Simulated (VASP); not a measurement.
Here is a VASP 6.6.1 calculation.

INCAR

```
PREC = Accurate
ENCUT = 600
EDIFF = 1E-6
ISMEAR = 0
SIGMA = 0.1
LREAL = False
LASPH = True
NELM = 120
ALGO = Normal
ISIF = 2
LWAVE = False
LCHARG = False
GGA = PE
ISYM = 0
NBANDS = 11
GGA_COMPAT = False
```

KPOINTS

```
Automatic mesh
0
Gamma
  4 3 3
```

The input POSCAR:

```
BeTe
1.0
    0.0000000000      2.8314587876      2.8314587876
    2.8314587876      0.0000000000      2.8314587876
    2.8314587876      2.8314587876      0.0000000000
Be Te
1 1
Direct
    0.0353174838     -0.0353174838      0.0353174838
    0.7500000000      0.7500000000      0.7500000000
```

Potentials or basis: VASP PAW PBE potentials, release 64 (Be, Te).

Command:

```sh
$ cat potpaw_PBE.64/Be/POTCAR potpaw_PBE.64/Te/POTCAR > POTCAR
$ mpirun -np 1 vasp_std > vasp.out
```

**Question.** Estimate the largest force.

**Answer.** 1.270 eV/Å.

**Question.** What does it give for the pressure?

**Answer.** 2.0 GPa.

Forces in eV/Å, atoms in the order of the input:
```
Be  -0.020 -1.270  0.012
Te   0.020  1.270 -0.012
```

Caveat: the k points lie up to 0.64 Å⁻¹ apart; forces of over 1 eV/Å act on the atoms, so gaps and moduli don't describe the material at rest.

The PBE single point behind this (2 atoms in its input) took 7.1 s of wall time on one MPI rank of Intel Xeon Platinum 8488C (Sapphire Rapids). The host was shared, so the time is rough.
